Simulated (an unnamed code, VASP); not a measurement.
**CsCl: VASP beside the unnamed code**

Contents of INCAR:

```
PREC = Accurate
ENCUT = 500
EDIFF = 1E-6
ISMEAR = -1
SIGMA = 0.03
LREAL = F
LASPH = T
NELM = 120
ALGO = Normal
ISIF = 2
LWAVE = F
LCHARG = F
GGA = PE
NBANDS = 15
GGA_COMPAT = F
```

The input KPOINTS:

```
Automatic mesh
0
Gamma
  6 6 6
```

File POSCAR:

```
CsCl
1.0
    4.1230000000      0.0000000000      0.0000000000
    0.0000000000      4.1230000000      0.0000000000
    0.0000000000      0.0000000000      4.1230000000
Cs Cl
1 1
Direct
    0.0000000000      0.0000000000      0.0000000000
    0.5000000000      0.5000000000      0.5000000000
```

Input for the unnamed code:

```yaml
crystal:
  lattice:
    - [4.123, 0.0, 0.0]
    - [0.0, 4.123, 0.0]
    - [0.0, 0.0, 4.123]
  atoms:
    - { symbol: Cs, position: [0.0, 0.0, 0.0] }
    - { symbol: Cl, position: [0.5, 0.5, 0.5] }
kpoints:
  mp_grid: { grid: [6, 6, 6] }
  band_path:
    path:
      - [0.0, 0.0, 0.0]
      - [0.0, 0.5, 0.0]
      - [0.5, 0.5, 0.0]
      - [0.0, 0.0, 0.0]
      - [0.5, 0.5, 0.5]
      - [0.0, 0.5, 0.0]
      - [0.5, 0.5, 0.5]
      - [0.5, 0.5, 0.0]
    npoints: 8
scf:
  occupations: { method: fermi_dirac, width: 0.03 }
hamiltonian:
  xc: pbe
  pseudopotentials: { kind: all_electron, lapw: { basis_error: 0.001 } }
output:
  forces: true
  stress: true
  eigenvalues: true
  fatbands: true
  populations: true
  dos: { projected: true, de: 0.2, e_range: [-14, 8] }
```

Alike in both runs: task single point; functional PBE; k mesh 6 × 6 × 6; occupations fermi-dirac, width 0.03 eV; no spin polarisation.

```csv
,VASP,unnamed code
version,VASP 6.6.1,unnamed code
potentials or method,"VASP PAW PBE potentials, release 64 (Cs_sv, Cl), cutoff 500 eV","all-electron LAPW, scalar-relativistic"
```

VASP gave:

```
gap on the k mesh at the Fermi level (eV) : 5.26
pressure (GPa)                            : 1.0
```

Problem. Which values does the unnamed code return?

Solution. gap on the k mesh at the Fermi level (eV): 5.27; pressure (GPa): 1.0.

The unnamed code ran all-electron here, and VASP with PAW potentials.

Spin-orbit coupling is off throughout.
